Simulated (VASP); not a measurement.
Set up this calculation in VASP 6.6.1, as the native input.

* Task: G0W0 quasiparticle levels
* Functional: PBE
* Potentials or basis: VASP PAW PBE potentials, release 64 (Ga_d_GW, N_GW)
* Cutoff: 500 eV
* k mesh: 6 × 6 × 6
* Occupations: gaussian, width 0.01 eV
* Spin: no spin polarisation
* Dipole correction: no
* GW scheme: G0W0
* GW iterations: 1
* Cutoff of the response function: 150
* Frequency points: 96
* Empty bands: 94
* Further INCAR settings: ALGO = EVGW0; EDIFF = 1e-08; NBANDS = 103

The system is GaN.

```
Ga N
1.0
    -0.01124    2.24895    2.24895
     2.24895   -0.01124    2.24895
     2.23771    2.23771    0.00000
Ga N
1 1
Direct
  0.99928 0.99928 0.00072
  0.25072 0.25072 0.24928
```

These files were run (other wordings do the same):

POSCAR

```
GaN
1.0
   -0.0112447627      2.2489525487      2.2489525487
    2.2489525487     -0.0112447627      2.2489525487
    2.2377077859      2.2377077859      0.0000000000
Ga N
1 1
Direct
   -0.0007240356     -0.0007240356      0.0007240356
    0.2507240356      0.2507240356      0.2492759644
```

INCAR.step1

```
PREC = Accurate
ENCUT = 500
EDIFF = 1E-8
ISMEAR = 0
SIGMA = 0.01
LREAL = False
LASPH = True
NELM = 60
ALGO = Normal
LWAVE = True
LCHARG = False
GGA = PE
```

INCAR.step2

```
PREC = Accurate
ENCUT = 500
EDIFF = 1E-8
ISMEAR = 0
SIGMA = 0.01
LREAL = False
LASPH = True
NELM = 1
ALGO = Exact
LWAVE = True
LCHARG = False
GGA = PE
NBANDS = 103
LOPTICS = True
ISTART = 1
```

INCAR.step3

```
PREC = Accurate
ENCUT = 500
EDIFF = 1E-8
ISMEAR = 0
SIGMA = 0.01
LREAL = False
LASPH = True
ALGO = EVGW0
LWAVE = False
LCHARG = False
GGA = PE
NELMGW = 1
NBANDS = 103
ENCUTGW = 150.0
NOMEGA = 96
PRECFOCK = Fast
ISTART = 1
NBANDSGW = 17
OMEGAMAX = 20
```

KPOINTS

```
regular mesh
0
Gamma
  6 6 6
```

Potentials or basis: VASP PAW PBE potentials, release 64 (Ga_d_GW, N_GW).

Command:

```bash
$ cat potpaw_PBE.64/Ga_d_GW/POTCAR potpaw_PBE.64/N_GW/POTCAR > POTCAR
$ cp INCAR.step1 INCAR
$ mpirun -np 1 vasp_std > vasp.out
$ cp INCAR.step2 INCAR
$ mpirun -np 1 vasp_std > vasp.out
$ cp INCAR.step3 INCAR
$ mpirun -np 1 vasp_std > vasp.out
```

Results of the run:

The quasiparticle gap is 2.86 eV. The least direct quasiparticle gap is 2.86 eV. The band gap of the starting levels on the mesh is 1.73 eV and the least direct gap of the starting levels on the mesh is 1.73 eV.

Caveat: the k points lie up to 0.40 Å⁻¹ apart; bands, screening cutoff and mesh are small and nothing is extrapolated, so the quasiparticle values aren't converged; the structure was generated, so it needn't be the stable form of GaN.

Wall time 43 min on 1 thread of Intel Xeon 8259CL, on a shared host, peak memory 0.67 GiB.
